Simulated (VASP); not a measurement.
Wanted: the native input for a VASP 6.6.1 run.

```yaml
Task: single point
Functional: PBEsol
Potentials_or_basis: VASP PAW PBE potentials, release 64 (Zr_sv, H)
Cutoff: 520 eV
k_mesh: 7 × 7 × 7
Occupations: methfessel-paxton, width 0.1 eV
Spin: no spin polarisation
Dipole_correction: no
Further_INCAR_settings: ALGO = Normal; EDIFF = 1e-07; NBANDS = 14
```

The structure of ZrH2 lies in POSCAR:

```
ZrH2
1.0
   -0.0091000000      2.3863200000      2.4276100000
    2.3379500000      0.0316300000      2.3868800000
    2.3822100000      2.3898500000     -0.0126300000
Zr H
1 2
Direct
    0.0121836097      0.9957429200      0.9842922019
    0.7571800000      0.7451600000      0.7542700000
    0.2512000000      0.2591500000      0.2347700000
```

The input as run:

INCAR

```
SYSTEM = ZrH2
PREC     = Accurate       ! precision mode
ENCUT    = 520            ! plane-wave cutoff, eV
EDIFF    = 1E-7           ! SCF threshold, eV
ISMEAR   = 1              ! smearing method
SIGMA    = 0.1            ! smearing width, eV
LREAL    = .False.        ! projectors in reciprocal space
LASPH    = .True.         ! aspherical terms in the spheres
NELM     = 80             ! most SCF steps
ALGO     = Normal         ! electronic algorithm
ISIF     = 2              ! what is computed and relaxed
LWAVE    = .False.        ! write WAVECAR
LCHARG   = .False.        ! write CHGCAR
GGA      = PS             ! functional
NBANDS   = 14             ! bands
```

KPOINTS

```
Automatic mesh
0
Gamma
  7 7 7
  0 0 0
```

Potentials or basis: VASP PAW PBE potentials, release 64 (Zr_sv, H).

Command:

```console
$ cat potpaw_PBE.64/Zr_sv/POTCAR potpaw_PBE.64/H/POTCAR > POTCAR
$ mpirun -np 1 vasp_std > vasp.out
```

Results of the run:

The pressure is 0.0 GPa, the largest force is 0.366 eV/Å and the band gap on the k mesh is zero (bands 7 and 8 overlap by 0.44 eV).

Caveat: the PAW data sets were made with another functional, which shifts forces and pressure a little.

Run time: 46 s on 1 thread of Intel(R) Xeon(R) Platinum 8488C (Sapphire Rapids), with other jobs on the host, peak memory 0.2 GiB.
